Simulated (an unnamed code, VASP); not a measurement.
**One calculation of C, two programs**

```
C
1.0
     0.00000    1.70932    1.79376
     1.70932    0.00000    1.79376
     1.70932    1.70932    0.00000
C
2
Direct
  0.50000 0.50000 0.50000
  0.75000 0.75000 0.75000
```

Alike in both runs: task single point; functional LDA; k mesh 12 × 12 × 12; occupations gaussian, width 0.05 eV; no spin polarisation.

|  | VASP | unnamed code |
| --- | --- | --- |
| version | VASP 6.6.1 | unnamed code |
| potentials or method | VASP PAW LDA potentials, release 64 (C_h), cutoff 910 eV | scalar-relativistic, plane waves, PAW |
| valence electrons in the cell | 8 | 8 |

|  | VASP | unnamed code | unnamed code less VASP |
| --- | --- | --- | --- |
| gap on the k mesh at the Fermi level (eV) | 3.69 | 3.69 | +0.005 |
| least direct gap on the mesh (eV) | 5.32 | 5.31 | -0.004 |

LDA's correlation is that of Perdew and Zunger in VASP and of Perdew and Wang (1992) in the unnamed code.

Noted on VASP's run: the cutoff is short for stress, so the pressure is rough.

Run times:

|  | VASP | unnamed code |
| --- | --- | --- |
| wall time | not given | 1.3 s |
| run on | 1 core | 1 thread |
| processor | Intel Xeon Platinum 8259CL (Skylake/Cascade Lake) | Arm Neoverse V2 |
| launch command | `mpirun -np 1 vasp_std > vasp.out` | `dft run input.yaml --threads 1 --pin off --max-ram 2048MiB --backend cpu --events-out ev --progress --plain --runs-dir out` |

Each run was timed once on a shared host, so it is rough. A time includes anything else that the run computed. The unnamed code was a development build. These times show the scale of the cost.
